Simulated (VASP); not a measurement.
## CaS (Oldhamite): single point with PBE

CaS (Oldhamite):

```
Ca S
1.0
     0.00000    2.80458    2.80458
     2.80458    0.00000    2.80458
     2.80458    2.80458    0.00000
Ca S
1 1
Cartesian
  0.0000 0.0000 0.0000
  2.8046 2.8046 2.8046
```

This cell differs from its parent crystal: volume scaled by 0.96.

* Program: VASP 6.6.1
* Task: single point
* Functional: PBE
* Potentials or basis: VASP PAW PBE potentials, release 64 (Ca_sv, S)
* Cutoff: 500 eV
* k mesh: 8 × 8 × 8
* Occupations: fermi-dirac, width 0.05 eV
* Spin: no spin polarisation
* Dipole correction: no
* Further INCAR settings: ALGO = Normal; EDIFF = 1e-06; NBANDS = 15

```yaml
Pressure: 3.7 GPa
Band_gap_on_the_k_mesh: 2.25 eV, indirect (least direct gap 3.08 eV)
```

Levels at points of the mesh, in eV from the valence-band top:
```
           k point  band 4  band 5  band 6  band 7  band 8  band 9  band 10  band 11  band 12  band 13
(0.00, 0.00, 0.00)  -20.03  -11.48    0.00    0.00    0.00    4.15     4.15     4.15     4.44     4.79
(0.50, 0.00, 0.00)  -20.04  -10.57   -3.26   -1.25   -1.25    5.31     6.22     6.34     6.34     8.45
(0.50, 0.50, 0.00)  -20.09  -10.81   -2.37   -0.84   -0.84    2.25     5.69     6.25     6.97     6.97
```

Run time: 9.4 s on 1 thread of Intel(R) Xeon(R) 6975P-C (Granite Rapids), with other jobs on the host, peak memory 0.17 GiB.

 A k mesh can miss the band edges.
